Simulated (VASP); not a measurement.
Set up this calculation in VASP 6.6.1, as the native input.

* Task: single point
* Functional: PBE
* Potentials or basis: VASP PAW PBE potentials, release 64 (Se, Pt)
* Cutoff: 400 eV
* k mesh: 12 × 12 × 1
* Occupations: gaussian, width 0.05 eV
* Spin: no spin polarisation
* Dipole correction: yes
* Further INCAR settings: ALGO = Normal; EDIFF = 1e-06; NBANDS = 18; NELMDL = -8

The structure of PtSe2 lies in POSCAR:

```
PtSe2
1.0
    3.7240000000      0.0000000000      0.0000000000
   -1.8620000000      3.2250786040      0.0000000000
    0.0000000000      0.0000000000     25.0620000000
Se Pt
2 1
Direct
    0.6666666667      0.3333333334      0.4495052270
    0.3333333333      0.6666666666      0.5504947730
    0.0000000000      0.0000000000      0.5000000000
```

One way to write it, as run:

INCAR

```
ALGO = Normal
DIPOL = 0.5 0.5 0.500
EDIFF = 1E-6
ENCUT = 400
GGA = PE
GGA_COMPAT = F
IDIPOL = 3
ISIF = 2
ISMEAR = 0
LASPH = T
LCHARG = F
LDIPOL = T
LREAL = F
LWAVE = F
NBANDS = 18
NELM = 120
NELMDL = -8
PREC = Accurate
SIGMA = 0.05
```

KPOINTS

```
k-points
0
Gamma
  12 12 1
```

Potentials or basis: VASP PAW PBE potentials, release 64 (Se, Pt).

Run with:

```bash
$ cat potpaw_PBE.64/Se/POTCAR potpaw_PBE.64/Pt/POTCAR > POTCAR
$ mpirun -np 1 vasp_std > vasp.out
```

It gave:

* Largest force: 0.670 eV/Å
* Band gap on the k mesh: 1.41 eV (least direct gap 1.56 eV)

Caveat: spin-orbit coupling is left out, which moves the levels of the heavy elements.

Run time: 2.6 min on 1 thread of Intel(R) Xeon(R) Processor (Emerald Rapids), on a shared host, peak memory 0.31 GiB.
